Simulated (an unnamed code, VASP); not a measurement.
# One calculation of Mg7Se, two programs

File INCAR:

```
ALGO = Normal ; EDIFF = 1E-6
EDIFFG = -0.01 ; ENCUT = 600
GGA = PE ; IBRION = 2
ISIF = 3 ; ISMEAR = 0
LASPH = T ; LCHARG = F
LREAL = F ; LWAVE = F
NELM = 60 ; NSW = 100
PREC = Accurate ; SIGMA = 0.1
```

Contents of KPOINTS:

```
k-points
0
Gamma
  12 12 2
```

File POSCAR:

```
Mg7Se
1.0
    3.5272304144      0.0000000000      0.0000000000
   -1.7636152072      3.0546711439      0.0000000000
    0.0000000000      0.0000000000     17.7756236010
Mg Se
7 1
Direct
    0.3333333333      0.6666666667      0.3656014479
    0.0000000000      0.0000000000      0.5000000000
    0.6666666667      0.3333333333      0.6343985521
    0.6666666667      0.3333333333      0.9042636540
    0.0000000000      0.0000000000      0.7672775890
    0.3333333333      0.6666666667      0.0957363460
    0.0000000000      0.0000000000      0.2327224110
    0.0000000000      0.0000000000      0.0000000000
```

Input for the unnamed code:

```yaml
crystal:
  lattice:
    - [3.5272304144, 0.0, 0.0]
    - [-1.7636152072, 3.0546711439, 0.0]
    - [0.0, 0.0, 17.775623601]
  atoms:
    - { symbol: Mg, position: [0.3333333333, 0.6666666667, 0.3656014479] }
    - { symbol: Mg, position: [0.0, 0.0, 0.5] }
    - { symbol: Mg, position: [0.6666666667, 0.3333333333, 0.6343985521] }
    - { symbol: Mg, position: [0.6666666667, 0.3333333333, 0.904263654] }
    - { symbol: Mg, position: [0.0, 0.0, 0.767277589] }
    - { symbol: Mg, position: [0.3333333333, 0.6666666667, 0.095736346] }
    - { symbol: Mg, position: [0.0, 0.0, 0.232722411] }
    - { symbol: Se, position: [0.0, 0.0, 0.0] }
basis:
  ecutwfc: 420
kpoints:
  mp_grid: { grid: [12, 12, 2] }
hamiltonian:
  xc: pbe
scf:
  occupations: { method: gaussian, width: 0.1 }
output:
  forces: true
  stress: true
  eigenvalues: true
  write_density: true
  write_potential: true
  elf: true
  volumetric_format: npy
relax:
  adjacent_minimum: "off"
  f_tol: 0.01
  max_steps: 80
  cell: { stress_tol: 0.05 }
```

Alike in both runs: task relaxation of cell and atoms; functional PBE; k mesh 12 × 12 × 2; occupations gaussian, width 0.1 eV; no spin polarisation.

|  | VASP | unnamed code |
| --- | --- | --- |
| version | VASP 6.6.1 | unnamed code |
| potentials or method | VASP PAW PBE potentials, release 64 (Mg, Se) | scalar-relativistic, plane waves, PAW |
| plane-wave cutoff (eV) | 600 | 420 |
| valence electrons in the cell | 20 | 86 |

```tsv
	VASP	unnamed code	unnamed code less VASP
gap on the k mesh at the Fermi level, each at its own relaxed structure (eV)	none	none	-
relaxed volume (Å³/atom)	24.12	24.21	+0.095
relaxed length of the cell vector where the two differ most in proportion (Å)	18.195	18.220	+0.0250
```

A gap of «none» marks a metal or a gap that the smearing closes. VASP's potentials hold 20 valence electrons a cell and the unnamed code's 86, so a difference there can come from the potentials and not from the codes.

Run times:

- unnamed code: 39 s of wall time on 1 thread of an Intel Xeon 6975P-C (Granite Rapids), started by `dft run input.yaml --threads 1 --pin off --max-ram 2560MiB --backend cpu --events-out ev --progress --plain --runs-dir out`.

Each run was timed once on a shared host, so it is rough. The unnamed code's time covers its whole relaxation, of 4 steps. The unnamed code was a development build.
